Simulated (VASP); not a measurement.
GaSb, 16 atoms in the cell. The typed cell holds 16 atoms: a = 8.918 Å, b = 8.918 Å, c = 8.918 Å, α = 60.00°, β = 60.00°, γ = 60.00°. 

```yaml
Program: VASP 6.6.1
Task: single point
Functional: PBE
Potentials_or_basis: VASP PAW PBE potentials, release 64 (Ga_d, Sb)
Cutoff: 520 eV
k_mesh: 2 × 2 × 2
Occupations: fermi-dirac, width 0.02 eV
Spin: no spin polarisation
Dipole_correction: no
Further_INCAR_settings: LREAL = Auto; ALGO = Normal; EDIFF = 1e-06; NBANDS = 86
```

Potentials or basis: VASP PAW PBE potentials, release 64 (Ga_d, Sb).

Command:

```sh
$ cat potpaw_PBE.64/Ga_d/POTCAR potpaw_PBE.64/Sb/POTCAR > POTCAR
$ mpirun -np 1 vasp_std > vasp.out
```

Hardware: 1 thread of Intel(R) Xeon(R) Platinum 8259CL CPU @ 2.50GHz (Skylake/Cascade Lake) (shared host).

**Question.** Estimate the wall time of this run.

**Answer.** Run time: 13 min on 1 thread of Intel(R) Xeon(R) Platinum 8259CL CPU @ 2.50GHz (Skylake/Cascade Lake), with other jobs on the host, peak memory 0.77 GiB. Counts: scf iterations 16, k points 8.
